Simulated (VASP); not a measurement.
# NdS5 in VASP: a series of runs, part 2 of 2

VASP 6.6.1. The steps go on from the part before.

### 3 Single point, PBE

This run uses another cell than the first one, of 30.18 Å³/atom.

The input, INCAR:

```
SYSTEM = NdS5
PREC = Accurate
ENCUT = 500
EDIFF = 1E-6
ISMEAR = 0
SIGMA = 0.1
LREAL = .False.
LASPH = .True.
NELM = 200
ALGO = Normal
ISIF = 2
LWAVE = .False.
LCHARG = .False.
GGA = PE
NBANDS = 30
GGA_COMPAT = .False.
LMAXMIX = 6
```

The input, KPOINTS:

```
Automatic mesh
0
Gamma
  6 6 6
  0 0 0
```

The input, POSCAR:

```
NdS5
1.0
    3.7262440695      2.1513480166      3.7644952979
   -3.7262440695      2.1513480166      3.7644952979
    0.0000000000     -4.3026960332      3.7644952979
Nd S
1 5
Direct
    0.5000000000      0.5000000000      0.5000000000
    0.5000000000      0.5000000000      0.0000000000
    0.5000000000      0.0000000000      0.5000000000
    0.0000000000      0.5000000000      0.5000000000
    0.2461350152      0.2461350152      0.2461350152
    0.7538649848      0.7538649848      0.7538649848
```

Potentials or basis: VASP PAW PBE potentials, release 64 (Nd_3, S), 4f in core.

On the command line:

```bash
$ cat potpaw_PBE.64/Nd_3/POTCAR potpaw_PBE.64/S/POTCAR > POTCAR
$ mpirun -np 1 vasp_std > vasp.out
```

OUTCAR:

```text
SYSTEM = NdS5
   PREC = Accurate
   ENCUT = 500
   EDIFF = 1E-6
   ISMEAR = 0
   LREAL = .False.
   LASPH = .True.
   NELM = 200
   ISIF = 2
   GGA = PE

 ion  position               nearest neighbor table
   1  0.500  0.500  0.500-   3 2.86   4 2.86   3 2.86   4 2.86   2 2.86   2 2.86   6 2.87   5 2.87

   2  0.500  0.500  0.000-   5 2.37   6 2.37   1 2.86   1 2.86
   3  0.500  0.000  0.500-   5 2.37   6 2.37   1 2.86   1 2.86
   4  0.000  0.500  0.500-   5 2.37   6 2.37   1 2.86   1 2.86
   5  0.246  0.246  0.246-   3 2.37   4 2.37   2 2.37   1 2.87
   6  0.754  0.754  0.754-   3 2.37   4 2.37   2 2.37   1 2.87

  LATTYP: Found a trigonal (rhomboedric) cell.
 ALAT       =     5.7170462655
 COS(alpha) =     0.1503712930

  Lattice vectors:

 A1 = (   3.7262440695,   2.1513480166,   3.7644952979)
 A2 = (  -3.7262440695,   2.1513480166,   3.7644952979)
 A3 = (   0.0000000000,  -4.3026960332,   3.7644952979)

Analysis of symmetry for initial positions (statically):
=====================================================================
 Subroutine PRICEL returns:
 Original cell was already a primitive cell.

 Routine SETGRP: Setting up the symmetry group for a
 trigonal (rhombohedral) supercell.

 Subroutine GETGRP returns: Found 12 space group operations
 (whereof 12 operations were pure point group operations)
 out of a pool of 12 trial point group operations.

The static configuration has the point symmetry D_3d.

Analysis of symmetry for dynamics (positions and initial velocities):
=====================================================================
 Subroutine PRICEL returns:
 Original cell was already a primitive cell.

 Routine SETGRP: Setting up the symmetry group for a
 trigonal (rhombohedral) supercell.

[... 125 lines left out ...]
   EMIN   =  10.00;   EMAX   =-10.00  energy-range for DOS
   EFERMI =   0.00;   METHOD = LEGACY
   ISMEAR =     0;   SIGMA  =   0.10  broadening in eV -4-tet -1-fermi 0-gaus
   EFERMI_NEDOS =   21; number of points for ismear=-14 and -15
   IALGO  =     38    algorithm
   IMIX   =      4    mixing-type and parameters
     AMIX     =   0.40;   BMIX     =  1.00
     AMIX_MAG =   1.60;   BMIX_MAG =  1.00
  volume/ion in A,a.u.               =      30.18       203.65
  Fermi-wavevector in a.u.,A,eV,Ry     =   0.997829  1.885623 13.546814  0.995663
  Thomas-Fermi vector in A             =   2.130012
   LORBIT       =      0    0 simple, 1 ext, 2 COOP (PROOUT), +10 PAW based schemes
   GGA     = PE    functional components
   LHFCALC =     F    Hartree Fock is set to
   AEXX    =    0.0000 exact exchange contribution
   IVDW    =     0    specifies the selected vdW correction
   LEPSILON=     F    determine dielectric tensor
   LRPA    =     F    only Hartree local field effects (RPA)
 non-spin polarized calculation
 Gauss-broadening in eV      SIGMA  =   0.10
  energy-cutoff  :      500.00
  volume of cell :      181.07
 maximum number of plane-waves:      4627
 NGX is ok and might be reduce to    42
   NGX = 21   NGY = 21   NGZ = 21

 number of electron      41.0000002 magnetization

 Free energy of the ion-electron system (eV)
  ---------------------------------------------------
  ext. energy  EPLUGINS =         0.00000000
  ---------------------------------------------------
  free energy    TOTEN  =       -28.38036359 eV

  energy without entropy =      -28.34732482  energy(sigma->0) =      -28.36384421

 E-fermi :   1.2684     XC(G=0):  -7.8382

 val. band max:        1.2577598651   @ k =  -0.3333   0.5000   0.3333
 cond. band min:       1.2736715989   @ k =   0.3333   0.3333  -0.0000
 fundamental gap:      0.0159117339
 Fermi energy:         1.2684275582

 k-point     1 :       0.0000    0.0000    0.0000
  band No.  band energies     occupation
      1     -36.1875      2.00000
      2     -17.5334      2.00000
      3     -17.3588      2.00000
      4     -17.3588      2.00000
      5     -13.2938      2.00000
      6     -11.4149      2.00000
[... 781 lines left out ...]
     29       7.5689      0.00000
     30       7.6898      0.00000

 [... further k-points ...]
[... 5 lines left out ...]
  --------------------------------------------------------------------------------------
  -------------------------------------------------------------------------------------
  Total       -0.1493727     -0.1493727     -0.2347525      0.0000000      0.0000000      0.0000000
  in kB       -1.3217276     -1.3217276     -2.0772118      0.0000000      0.0000000      0.0000000
  external PRESSURE =      -1.5735557 kB  Pullay stress =       0.0000000 kB

 VOLUME and BASIS-vectors are now :
 -----------------------------------------------------------------------------
  energy-cutoff  :      500.00
  volume of cell :      181.07
      direct lattice vectors                 reciprocal lattice vectors
     3.726244069  2.151348017  3.764495298     0.134183374  0.077470807  0.088546620
    -3.726244069  2.151348017  3.764495298    -0.134183374  0.077470807  0.088546620
     0.000000000 -4.302696033  3.764495298     0.000000000 -0.154941614  0.088546620

 POSITION                                       TOTAL-FORCE (eV/Angst)
 -----------------------------------------------------------------------------------
      0.00000      0.00000      5.64674        -0.000000     -0.000000      0.000000
      0.00000      2.15135      3.76450        -0.000000     -0.000000      0.000000
      1.86312     -1.07567      3.76450        -0.000000     -0.000000      0.000000
     -1.86312     -1.07567      3.76450         0.000000     -0.000000      0.000000
      0.00000      0.00000      2.77972        -0.000000      0.000000      0.040020
      0.00000      0.00000      8.51376        -0.000000     -0.000000     -0.040020
 -----------------------------------------------------------------------------------
    total drift:                                0.000000     -0.000000      0.000000

  FREE ENERGIE OF THE ION-ELECTRON SYSTEM (eV)
  ---------------------------------------------------
  free  energy   TOTEN  =       -28.3803635947 eV

  energy  without entropy=      -28.3473248227  energy(sigma->0) =      -28.36384421
```

Wall time 67 s (1 thread of Intel Xeon 6975P-C (Granite Rapids), shared host); peak memory 0.33 GiB.

What came out:

- Free energy: -28.3804 eV
- Pressure: -0.2 GPa
- Largest force: 0.040 eV/Å
- Band gap on the k mesh: zero (an odd number of electrons rules out a gap without spin polarisation)

Forces on the atoms (eV/Å):
```
Nd   0.000  0.000  0.000
S    0.000  0.000  0.000
S    0.000  0.000  0.000
S    0.000  0.000  0.000
S    0.000  0.000  0.040
S    0.000  0.000 -0.040
```

Caveat: spin-orbit coupling is left out, which moves the levels of the heavy elements; the 4f electrons are frozen in the core, so they carry no moment and show no levels; the run has no spin polarisation.

### 4 Relaxation of cell and atoms, PBE

The input, INCAR:

```
SYSTEM = NdS5
PREC = Accurate ; ENCUT = 500
EDIFF = 1E-7 ; ISMEAR = 0
SIGMA = 0.1 ; LREAL = .False.
LASPH = .True. ; NELM = 200
ALGO = Normal ; ISIF = 3
LWAVE = .False. ; LCHARG = .False.
GGA = PE ; IBRION = 2
NSW = 100 ; EDIFFG = -0.01
GGA_COMPAT = .False. ; NELMIN = 4
LMAXMIX = 6
```

The input, KPOINTS:

```
regular mesh
0
Gamma
  6 6 6
  0 0 0
```

The input, POSCAR:

```
NdS5
1.0
    3.7299059389      2.1534621979      3.7739393327
   -3.7299059389      2.1534621979      3.7739393327
    0.0000000000     -4.3069243957      3.7739393327
Nd S
1 5
Direct
    0.5000000000      0.5000000000      0.5000000000
    0.5000000000      0.5000000000      0.0000000000
    0.5000000000      0.0000000000      0.5000000000
    0.0000000000      0.5000000000      0.5000000000
    0.2476025700      0.2476025700      0.2476025700
    0.7523974300      0.7523974300      0.7523974300
```

Potentials or basis: VASP PAW PBE potentials, release 64 (Nd_3, S), 4f in core.

On the command line:

```bash
$ cat potpaw_PBE.64/Nd_3/POTCAR potpaw_PBE.64/S/POTCAR > POTCAR
$ mpirun -np 1 vasp_std > vasp.out
```

OUTCAR:

```text
SYSTEM = NdS5
   PREC = Accurate
   ENCUT = 500
   EDIFF = 1E-7
   ISMEAR = 0
   LREAL = .False.
   LASPH = .True.
   NELM = 200
   ISIF = 3
   GGA = PE
   IBRION = 2
   NSW = 100
   EDIFFG = -0.01
   NELMIN = 4

 ion  position               nearest neighbor table
   1  0.500  0.500  0.500-   5 2.86   6 2.86   2 2.86   2 2.86   4 2.86   3 2.86   3 2.86   4 2.86

   2  0.500  0.500  0.000-   5 2.36   6 2.36   1 2.86   1 2.86
   3  0.500  0.000  0.500-   5 2.36   6 2.36   1 2.86   1 2.86
   4  0.000  0.500  0.500-   5 2.36   6 2.36   1 2.86   1 2.86
   5  0.248  0.248  0.248-   3 2.36   4 2.36   2 2.36   1 2.86
   6  0.752  0.752  0.752-   3 2.36   4 2.36   2 2.36   1 2.86

  LATTYP: Found a trigonal (rhomboedric) cell.
 ALAT       =     5.7264487981
 COS(alpha) =     0.1514938556

  Lattice vectors:

 A1 = (   3.7299059389,   2.1534621979,   3.7739393327)
 A2 = (  -3.7299059389,   2.1534621979,   3.7739393327)
 A3 = (   0.0000000000,  -4.3069243957,   3.7739393327)

Analysis of symmetry for initial positions (statically):
=====================================================================
 Subroutine PRICEL returns:
 Original cell was already a primitive cell.

 Routine SETGRP: Setting up the symmetry group for a
 trigonal (rhombohedral) supercell.

 Subroutine GETGRP returns: Found 12 space group operations
 (whereof 12 operations were pure point group operations)
 out of a pool of 12 trial point group operations.

The static configuration has the point symmetry D_3d.

Analysis of symmetry for dynamics (positions and initial velocities):
=====================================================================
 Subroutine PRICEL returns:
 Original cell was already a primitive cell.

 Routine SETGRP: Setting up the symmetry group for a
 trigonal (rhombohedral) supercell.

 Subroutine GETGRP returns: Found 12 space group operations
[... 132 lines left out ...]
  volume/ion in A,a.u.               =      30.31       204.56
  Fermi-wavevector in a.u.,A,eV,Ry     =   0.996343  1.882816 13.506504  0.992700
  Thomas-Fermi vector in A             =   2.128425
   LORBIT       =      0    0 simple, 1 ext, 2 COOP (PROOUT), +10 PAW based schemes
   GGA     = PE    functional components
   LHFCALC =     F    Hartree Fock is set to
   AEXX    =    0.0000 exact exchange contribution
   IVDW    =     0    specifies the selected vdW correction
   LEPSILON=     F    determine dielectric tensor
   LRPA    =     F    only Hartree local field effects (RPA)
 conjugate gradient relaxation of ions
 non-spin polarized calculation
 Gauss-broadening in eV      SIGMA  =   0.10
  energy-cutoff  :      500.00
  volume of cell :      181.88
 maximum number of plane-waves:      4646
 NGX is ok and might be reduce to    42
   NGX = 21   NGY = 21   NGZ = 21

--------------------------------------- Ionic step        1  -------------------------------------------

 number of electron      41.0000001 magnetization

 Free energy of the ion-electron system (eV)
  ---------------------------------------------------
  ext. energy  EPLUGINS =         0.00000000
  ---------------------------------------------------
  free energy    TOTEN  =       -28.38007067 eV

  energy without entropy =      -28.34727756  energy(sigma->0) =      -28.36367411

------------------------ aborting loop because EDIFF is reached ----------------------------------------

  FORCE on cell =-STRESS in cart. coord.  units (eV):
  Direction    XX          YY          ZZ          XY          YZ          ZX
  --------------------------------------------------------------------------------------
  -------------------------------------------------------------------------------------
  Total       -0.1354219     -0.1354219     -0.1615503     -0.0000000     -0.0000000     -0.0000000
  in kB       -1.1929385     -1.1929385     -1.4231057     -0.0000000     -0.0000000     -0.0000000
  external PRESSURE =      -1.2696609 kB  Pullay stress =       0.0000000 kB
[... 147 lines left out ...]
--------------------------------------- Ionic step        5  -------------------------------------------

 number of electron      41.0000003 magnetization

 Free energy of the ion-electron system (eV)
  ---------------------------------------------------
  ext. energy  EPLUGINS =         0.00000000
  ---------------------------------------------------
  free energy    TOTEN  =       -28.38080803 eV

  energy without entropy =      -28.34797860  energy(sigma->0) =      -28.36439331

 E-fermi :   1.2914     XC(G=0):  -7.8431

 val. band max:        1.2796585053   @ k =  -0.3333   0.5000   0.3333
 cond. band min:       1.2960725084   @ k =   0.3333   0.3333   0.0000
 fundamental gap:      0.0164140031
 Fermi energy:         1.2913993082

 k-point     1 :       0.0000    0.0000    0.0000
  band No.  band energies     occupation
      1     -36.1660      2.00000
      2     -17.5184      2.00000
      3     -17.3388      2.00000
      4     -17.3388      2.00000
      5     -13.3053      2.00000
      6     -11.4157      2.00000
[... 637 lines left out ...]
     23       4.3694      0.00000
     24       4.5602      0.00000

 [... further k-points ...]
[... 5 lines left out ...]
  --------------------------------------------------------------------------------------
  -------------------------------------------------------------------------------------
  Total        0.0408877      0.0408877     -0.0571315     -0.0000000     -0.0000000      0.0000000
  in kB        0.3625247      0.3625247     -0.5065477     -0.0000000     -0.0000000      0.0000000
  external PRESSURE =       0.0728339 kB  Pullay stress =       0.0000000 kB
[... 21 lines left out ...]
  FREE ENERGIE OF THE ION-ELECTRON SYSTEM (eV)
  ---------------------------------------------------
  free  energy   TOTEN  =       -28.3808080263 eV

  energy  without entropy=      -28.3479786003  energy(sigma->0) =      -28.36439331

 reached required accuracy - stopping structural energy minimisation
```

OSZICAR:

```text
N       E                     dE             d eps       ncg     rms          rms(c)
DAV:   1     0.301504057018E+03    0.30150E+03   -0.17579E+04  1544   0.140E+03
DAV:   2    -0.214801953283E+01   -0.30365E+03   -0.30075E+03  1976   0.295E+02
DAV:   3    -0.279835958988E+02   -0.25836E+02   -0.25656E+02  2472   0.846E+01
[... 45 lines left out ...]
DAV:   4    -0.283807885534E+02    0.53769E-04   -0.38322E-04  2488   0.945E-02    0.290E-02
DAV:   5    -0.283807979562E+02   -0.94028E-05   -0.31255E-05  2256   0.245E-02    0.179E-02
DAV:   6    -0.283808048089E+02   -0.68526E-05   -0.11543E-05  2704   0.154E-02    0.104E-02
DAV:   7    -0.283808079264E+02   -0.31175E-05   -0.33232E-06  2192   0.115E-02    0.296E-03
DAV:   8    -0.283808080263E+02   -0.99968E-07   -0.20739E-07  1616   0.255E-03
   5 F= -.28380808E+02 E0= -.28364393E+02  d E =-.466223E-03
```

Run time: 3.1 min. Hardware: 1 thread of Intel Xeon 6975P-C (Granite Rapids), shared host; peak memory 0.34 GiB.

What came out:

* Free energy: -28.3808 eV
* Relaxed volume: 30.12 Å³/atom
* Relaxed cell: a = 5.714 Å, b = 5.714 Å, c = 5.714 Å, α = 81.29°, β = 81.29°, γ = 81.29°
* Space group after relaxing (to 0.1 Å): R-3m (No. 166)
* Energy gained by relaxing: 0.1 meV/atom
* Ionic steps: 5
* Pressure after relaxing: 0.0 GPa
* Largest force after relaxing: 0.004 eV/Å
* Band gap on the k mesh: zero (an odd number of electrons rules out a gap without spin polarisation)

Forces in eV/Å, atoms in the order of the input:
```
Nd   0.000  0.000  0.000
S    0.000  0.000  0.000
S    0.000  0.000  0.000
S    0.000  0.000  0.000
S    0.000  0.000 -0.004
S    0.000  0.000  0.004
```

Stress tensor (GPa, compression positive):
```
 0.04  0.00  0.00
 0.00  0.04  0.00
 0.00  0.00 -0.05
```

Step by step:
| step | energy change (eV) | largest force (eV/Å) | pressure (GPa) | volume (Å³) |
| --- | --- | --- | --- | --- |
| 1 | 0.0000 | 0.0210 | -0.13 | 181.88 |
| 2 | -0.0003 | 0.0464 | 0.03 | 181.25 |
| 3 | -0.0003 | 0.0458 | 0.02 | 181.26 |
| 4 | -0.0005 | 0.0354 | 0.02 | 181.12 |
| 5 | -0.0007 | 0.0044 | 0.01 | 180.70 |

Final structure:
```
Nd S
1.0
     3.72189    2.14883    3.76573
    -3.72189    2.14883    3.76573
     0.00000   -4.29766    3.76573
Nd S
1 5
Direct
  0.50000 0.50000 0.50000
  0.50000 0.50000 0.00000
  0.50000 0.00000 0.50000
  0.00000 0.50000 0.50000
  0.24659 0.24659 0.24659
  0.75341 0.75341 0.75341
```

Caveat: spin-orbit coupling is left out, which moves the levels of the heavy elements; the 4f electrons are frozen in the core, so they carry no moment and show no levels; the run has no spin polarisation. With open d or f shells a metallic result of PBE can be an artefact of self-interaction; +U or a hybrid may open a gap.

### 5 The runs side by side

| task | cell | k mesh | gap on the mesh (eV) | pressure (GPa) | largest force (eV/Å) |
| --- | --- | --- | --- | --- | --- |
| single point | a = 5.726 Å, angles 81.3°, 6 atoms | 3 × 3 × 3 | none | 0.0 | 0.03 |
| single point | a = 5.717 Å, angles 81.4°, 6 atoms | 6 × 6 × 6 | none | -0.2 | 0.04 |
| relaxation of cell and atoms | relaxed from a = 5.726 Å, angles 81.3°, 6 atoms | 6 × 6 × 6 | none | 0.0 | - |

Alike in all rows: level PBE; potentials or basis VASP PAW PBE potentials, release 64 (Nd_3, S), 4f in core; no spin polarisation; cutoff (eV) 500; smearing gaussian 0.1 eV.

Caveats: some runs use coarse meshes; spin-orbit coupling is left out, which moves the levels of the heavy elements; the 4f electrons are frozen in the core, so they carry no moment and show no levels; the run has no spin polarisation.

Total energies depend on the potentials used, so only differences within one code and one set of settings carry meaning.
